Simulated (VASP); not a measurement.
# SiO2 (P1) in VASP: relaxation of cell and atoms with PBE

Aim: the relaxation of cell and atoms of SiO2 with PBE.

Everything below comes from runs of VASP 6.6.1. Logs are shortened: lines on timing, memory, paths and dates and some standing lists are left out, and cuts for length are marked.

## 1. The cell of the first run

The typed cell holds 12 atoms: a = 5.132 Å, b = 5.016 Å, c = 7.063 Å, α = 91.20°, β = 90.12°, γ = 90.26°.

## 2. Relaxation of cell and atoms, PBE

Contents of INCAR:

```
PREC = Accurate
ENCUT = 600
EDIFF = 1E-7
ISMEAR = 0
SIGMA = 0.1
LREAL = False
LASPH = True
NELM = 100
ALGO = Normal
ISIF = 3
LWAVE = False
LCHARG = False
GGA = PE
IBRION = 2
NSW = 80
EDIFFG = -0.025
```

Contents of KPOINTS:

```
Automatic mesh
0
Gamma
  4 4 2
```

Contents of POSCAR:

```
SiO2
1.0
    2.5640343830     -2.5569875795     -3.6359289809
    2.5391304233     -2.4642260730      3.5557597337
   -5.0349467226     -4.9529955687     -0.0462335180
Si O
4 8
Direct
    0.0069720684      0.0122586648     -0.0094491789
    0.4996732417      0.5467143778      0.5064382238
    0.4826286528      1.0158337838      0.7574282274
    1.0160841277      0.4902728336      0.2698791627
    0.3924435581      0.1913192090      0.5807389145
    0.9593487644      0.7118922700      0.0662550334
    0.7913776215      0.0359748009      0.8537422963
    0.2933600809      0.5395698213      0.3249103458
    0.2915182457      0.0368800311      0.9063340098
    0.8486758583      0.5194083570      0.4094451422
    0.4669576252      0.7043054908      0.6717927585
    0.9509601552      0.1955703601      0.1624850647
```

Potentials or basis: VASP PAW PBE potentials, release 64 (Si, O).

Command:

```
> cat potpaw_PBE.64/Si/POTCAR potpaw_PBE.64/O/POTCAR > POTCAR
> mpirun -np 1 vasp_std > vasp.out
```

OUTCAR:

```text
PREC = Accurate
   ENCUT = 600
   EDIFF = 1E-7
   ISMEAR = 0
   LREAL = False
   LASPH = True
   NELM = 100
   ISIF = 3
   GGA = PE
   IBRION = 2
   NSW = 80
   EDIFFG = -0.025

 ion  position               nearest neighbor table
   1  0.007  0.012  0.991-   7 1.47  12 1.54   9 1.58   6 1.63   3 2.95   4 3.07
   2  0.500  0.547  0.506-  11 1.41   8 1.66  10 1.92   5 1.95   3 2.92   4 3.00   4 3.15
   3  0.483  0.016  0.757-   9 1.44   5 1.61  11 1.67   7 1.72   2 2.92   1 2.95
   4  0.016  0.490  0.270-  10 1.32   8 1.49  12 1.68   6 1.86   2 3.00   1 3.07   2 3.15
   5  0.392  0.191  0.581-   3 1.61   2 1.95
   6  0.959  0.712  0.066-   1 1.63   4 1.86
   7  0.791  0.036  0.854-   1 1.47   3 1.72
   8  0.293  0.540  0.325-   4 1.49   2 1.66
   9  0.292  0.037  0.906-   3 1.44   1 1.58
  10  0.849  0.519  0.409-   4 1.32   2 1.92
  11  0.467  0.704  0.672-   2 1.41   3 1.67
  12  0.951  0.196  0.162-   1 1.54   4 1.68

  LATTYP: Found a triclinic cell.
 ALAT       =    11.2895007440
 B/A-ratio  =     1.0974759460
 C/A-ratio  =     1.1872965207
 COS(alpha) =     0.0000723956
 COS(beta)  =     0.6751477837
 COS(gamma) =     0.7313332537

  Lattice vectors:

 A1 = (   2.5142264636,  -2.3714645665,  10.7474484483)
 A2 = (  10.1132075692,   0.0245434227,   7.1577529854)
 A3 = (  -7.6238850653,  -2.3032464827,  10.7813841775)

Analysis of symmetry for initial positions (statically):
=====================================================================
 Subroutine PRICEL returns:
 Original cell was already a primitive cell.

 Routine SETGRP: Setting up the symmetry group for a
 triclinic supercell.

 Subroutine GETGRP returns: Found  1 space group operations
 (whereof  1 operations were pure point group operations)
 out of a pool of  2 trial point group operations.

The static configuration has the point symmetry C_1 .

Analysis of symmetry for dynamics (positions and initial velocities):
=====================================================================
 Subroutine PRICEL returns:
 Original cell was already a primitive cell.

 Routine SETGRP: Setting up the symmetry group for a
 triclinic supercell.

 Subroutine GETGRP returns: Found  1 space group operations
 (whereof  1 operations were pure point group operations)
 out of a pool of  2 trial point group operations.

The dynamic configuration has the point symmetry C_1 .

 Subroutine INISYM returns: Found  1 space group operations
 (whereof  1 operations are pure point group operations),
 and found     1 'primitive' translations

----------------------------------------------------------------------------------------

                                     Primitive cell

  volume of cell :     181.7652

  direct lattice vectors                    reciprocal lattice vectors
     2.564034383 -2.556987579 -3.635928981     0.097519190 -0.097849704 -0.137449595
     2.539130423 -2.464226073  3.555759734     0.098426568 -0.101368448  0.140697733
    -5.034946723 -4.952995569 -0.046233518    -0.099313772 -0.100949969  0.000958185

  length of vectors
     5.131514138  5.016275583  7.062930776     0.194876751  0.199397100  0.141615817

  position of ions in fractional coordinates (direct lattice)
     0.006972068  0.012258665  0.990550821
     0.499673242  0.546714378  0.506438224
     0.482628653  0.015833784  0.757428227
     0.016084128  0.490272834  0.269879163
     0.392443558  0.191319209  0.580738915
     0.959348764  0.711892270  0.066255033
     0.791377621  0.035974801  0.853742296
     0.293360081  0.539569821  0.324910346
     0.291518246  0.036880031  0.906334010
     0.848675858  0.519408357  0.409445142
     0.466957625  0.704305491  0.671792758
     0.950960155  0.195570360  0.162485065

  ion indices of the primitive-cell ions
   primitive index   ion index
                 1           1
                 2           2
                 3           3
                 4           4
                 5           5
                 6           6
                 7           7
                 8           8
                 9           9
                10          10
                11          11
                12          12

----------------------------------------------------------------------------------------

 KPOINTS: Automatic mesh

Automatic generation of k-mesh.
 Grid dimensions read from file:
 generate k-points for:    4    4    2

 Generating k-lattice:

  Cartesian coordinates                     Fractional coordinates (reciprocal lattice)
     0.024379798 -0.024462426 -0.034362399     0.250000000 -0.000000000  0.000000000
     0.024606642 -0.025342112  0.035174433     0.000000000  0.250000000 -0.000000000
    -0.049656886 -0.050474985  0.000479092     0.000000000  0.000000000  0.500000000

  Length of vectors
     0.048719188  0.049849275  0.070807909

  Shift w.r.t. Gamma in fractional coordinates (k-lattice)
     0.000000000  0.000000000  0.000000000

 Subroutine IBZKPT returns following result:
 ===========================================

 Found     20 irreducible k-points:

 Following reciprocal coordinates:
            Coordinates               Weight
  0.000000  0.000000  0.000000      1.000000
  0.250000 -0.000000  0.000000      2.000000
  0.500000 -0.000000  0.000000      1.000000
 -0.000000  0.250000  0.000000      2.000000
  0.250000  0.250000  0.000000      2.000000
  0.500000  0.250000  0.000000      2.000000
[... 12 lines left out ...]
  0.250000  0.500000  0.500000      2.000000
  0.500000  0.500000  0.500000      1.000000
   k-points           NKPTS =     20   k-points in BZ     NKDIM =     20   number of bands    NBANDS=     39
   number of dos      NEDOS =    301   number of ions     NIONS =     12
   total plane-waves  NPLWV =  94080
   dimension x,y,z NGX =    42 NGY =   40 NGZ =   56
   dimension x,y,z NGXF=    84 NGYF=   80 NGZF=  112
   ions per type =               4   8
   NGX,Y,Z   is equivalent  to a cutoff of  13.61, 13.26, 13.18 a.u.
   NGXF,Y,Z  is equivalent  to a cutoff of  27.21, 26.51, 26.36 a.u.
 SYSTEM =  unknown system
   PREC   = accura    normal or accurate (medium, high low for compatibility)
   ISTART =      0    job   : 0-new  1-cont  2-samecut
   ICHARG =      2    charge: 1-file 2-atom 10-const
   ISPIN  =      1    spin polarized calculation?
   LNONCOLLINEAR =      F non collinear calculations
   LSORBIT =      F    spin-orbit coupling
   LASPH  =      T    aspherical Exc in radial PAW
   ENCUT  =  600.0 eV  44.10 Ry    6.64 a.u.  10.25 10.02 14.11*2*pi/ulx,y,z
   NELM   =    100;   NELMIN=  2; NELMDL= -5     # of ELM steps
   EDIFF  = 0.1E-06   stopping-criterion for ELM
   LREAL  =      F    real-space projection
   EDIFFG = -.3E-01   stopping-criterion for IOM
   NSW    =     80    number of steps for IOM
   IBRION =      2    ionic relax: 0-MD 1-quasi-New 2-CG
   NFREE  =      1    steps in history (QN), initial steepest desc. (CG)
   ISIF   =      3    stress and relaxation
   ISYM   =      2    0-nonsym 1-usesym 2-fastsym
   POTIM  = 0.5000    time-step for ionic-motion
   TEBEG  =    0.0;   TEEND  =   0.0 temperature during run
   PSTRESS=    0.0 pullay stress
   NELECT =      64.0000    total number of electrons
   NUPDOWN=      -1.0000    fix difference up-down
   EMIN   =  10.00;   EMAX   =-10.00  energy-range for DOS
   EFERMI =   0.00;   METHOD = LEGACY
   ISMEAR =     0;   SIGMA  =   0.10  broadening in eV -4-tet -1-fermi 0-gaus
   EFERMI_NEDOS =   21; number of points for ismear=-14 and -15
   IALGO  =     38    algorithm
   IMIX   =      4    mixing-type and parameters
     AMIX     =   0.40;   BMIX     =  1.00
     AMIX_MAG =   1.60;   BMIX_MAG =  1.00
  volume/ion in A,a.u.               =      15.15       102.22
  Fermi-wavevector in a.u.,A,eV,Ry     =   1.156018  2.184557 18.182522  1.336378
  Thomas-Fermi vector in A             =   2.292642
   LORBIT       =      0    0 simple, 1 ext, 2 COOP (PROOUT), +10 PAW based schemes
   GGA     = PE    functional components
   LHFCALC =     F    Hartree Fock is set to
   AEXX    =    0.0000 exact exchange contribution
   IVDW    =     0    specifies the selected vdW correction
   LEPSILON=     F    determine dielectric tensor
   LRPA    =     F    only Hartree local field effects (RPA)
 conjugate gradient relaxation of ions
 non-spin polarized calculation
 Gauss-broadening in eV      SIGMA  =   0.10
  energy-cutoff  :      600.00
  volume of cell :      181.77
 maximum number of plane-waves:      6092
 NGX is ok and might be reduce to    42
   NGX = 21   NGY = 21   NGZ = 29

--------------------------------------- Ionic step        1  -------------------------------------------

 number of electron      64.0000003 magnetization

 Free energy of the ion-electron system (eV)
  ---------------------------------------------------
  ext. energy  EPLUGINS =         0.00000000
  ---------------------------------------------------
  free energy    TOTEN  =       -86.50835801 eV

  energy without entropy =      -86.50835801  energy(sigma->0) =      -86.50835801

------------------------ aborting loop because EDIFF is reached ----------------------------------------

  FORCE on cell =-STRESS in cart. coord.  units (eV):
  Direction    XX          YY          ZZ          XY          YZ          ZX
  --------------------------------------------------------------------------------------
  -------------------------------------------------------------------------------------
  Total       25.0135992     22.4757829     19.9952888     15.3968182    -10.3694374    -24.3053627
  in kB      220.4835061    198.1138095    176.2493815    135.7159536    -91.4018767   -214.2407234
  external PRESSURE =     198.2822324 kB  Pullay stress =       0.0000000 kB
[... 119 lines left out ...]
  FREE ENERGIE OF THE ION-ELECTRON SYSTEM (eV)
  ---------------------------------------------------
  free  energy   TOTEN  =       -68.6136445262 eV

  energy  without entropy=      -68.6077864825  energy(sigma->0) =      -68.61071550

 E-fermi :   0.0047     XC(G=0):  -8.0609

 val. band max:       -0.5175212157   @ k =   0.0000   0.0000   0.0000
 cond. band min:       5.1330860717   @ k =   0.0000   0.0000   0.0000
 fundamental gap:      5.6506072874
 Fermi energy:         0.0046502377

 k-point     1 :       0.0000    0.0000    0.0000
  band No.  band energies     occupation
      1     -19.7040      2.00000
      2     -18.8610      2.00000
      3     -18.7739      2.00000
      4     -17.8589      2.00000
      5     -17.7021      2.00000
      6     -17.6666      2.00000
[... 829 lines left out ...]
     38       8.9910      0.00000
     39       9.0897      0.00000

[... ionic steps 4 to 51 ...]

--------------------------------------- Ionic step       52  -------------------------------------------

 number of electron      64.0000004 magnetization

------------------------ aborting loop because EDIFF is reached ----------------------------------------
[... 87 lines left out ...]
--------------------------------------- Ionic step       54  -------------------------------------------

 number of electron      64.0000003 magnetization

 Free energy of the ion-electron system (eV)
  ---------------------------------------------------
  ext. energy  EPLUGINS =         0.00000000
  ---------------------------------------------------
  free energy    TOTEN  =       -95.00533447 eV

  energy without entropy =      -95.00533447  energy(sigma->0) =      -95.00533447

 E-fermi :  -0.1282     XC(G=0):  -7.9961

 val. band max:       -0.6465127455   @ k =   0.0000   0.0000   0.0000
 cond. band min:       5.0840484037   @ k =   0.0000   0.0000   0.0000
 fundamental gap:      5.7305611492
 Fermi energy:        -0.1282012899

 k-point     1 :       0.0000    0.0000    0.0000
  band No.  band energies     occupation
      1     -19.7555      2.00000
      2     -18.8826      2.00000
      3     -18.8822      2.00000
      4     -17.7634      2.00000
      5     -17.7618      2.00000
      6     -17.7556      2.00000
[... 868 lines left out ...]
  FREE ENERGIE OF THE ION-ELECTRON SYSTEM (eV)
  ---------------------------------------------------
  free  energy   TOTEN  =       -95.0053344686 eV

  energy  without entropy=      -95.0053344686  energy(sigma->0) =      -95.00533447

 reached required accuracy - stopping structural energy minimisation
```

Wall time 46 min (1 thread of Intel Xeon 6975P-C (Granite Rapids), shared host); peak memory 0.38 GiB.

Results:

```yaml
Free_energy: -95.0053 eV
Relaxed_volume: 15.56 Å³/atom
Relaxed_cell: a = 5.123 Å, b = 5.124 Å, c = 7.117 Å, α = 89.85°, β = 90.15°, γ = 92.06°
Space_group_after_relaxing_to_0.1_Å: I-42d (No. 122)
Pressure_after_relaxing: 0.0 GPa
Largest_force_after_relaxing: 0.019 eV/Å
Band_gap_on_the_k_mesh: 5.73 eV
```

Forces on the atoms (eV/Å):
```
Si   0.006  0.004 -0.008
Si  -0.002  0.007  0.007
Si   0.001 -0.006  0.009
Si   0.000  0.005 -0.003
O   -0.004  0.010 -0.006
O   -0.003 -0.005 -0.006
O    0.002 -0.005 -0.007
O   -0.006  0.003 -0.007
O    0.011  0.002  0.005
O   -0.008 -0.011  0.012
O    0.003 -0.001  0.002
O    0.000 -0.002  0.002
```

Final structure:
```xyz
12
Lattice="2.5194 -2.5110 -3.6871 2.5122 -2.5193 3.6877 -5.0318 -5.0329 0.0149" Properties=species:S:1:pos:R:3 pbc="T T T"
Si    5.0307   -5.0301    0.0012
Si    0.0020   -5.0324    0.0072
Si   -0.0029   -7.5486    1.8562
Si   -0.0010   -2.5177    1.8466
O    -1.2639   -4.5690   -0.9011
O     3.7670   -4.5636   -0.9091
O    -2.0501   -6.2932   -2.7420
O     0.4667   -3.7813    0.9364
O    -3.7819   -5.4826   -0.9194
O     1.2526   -5.4825   -0.9279
O    -0.4515   -6.2959    0.9233
O     2.0661   -3.7768   -2.7732
```

Caveat: the k points lie up to 0.44 Å⁻¹ apart in the final cell. PBE usually gives volumes a little too large and moduli too small.
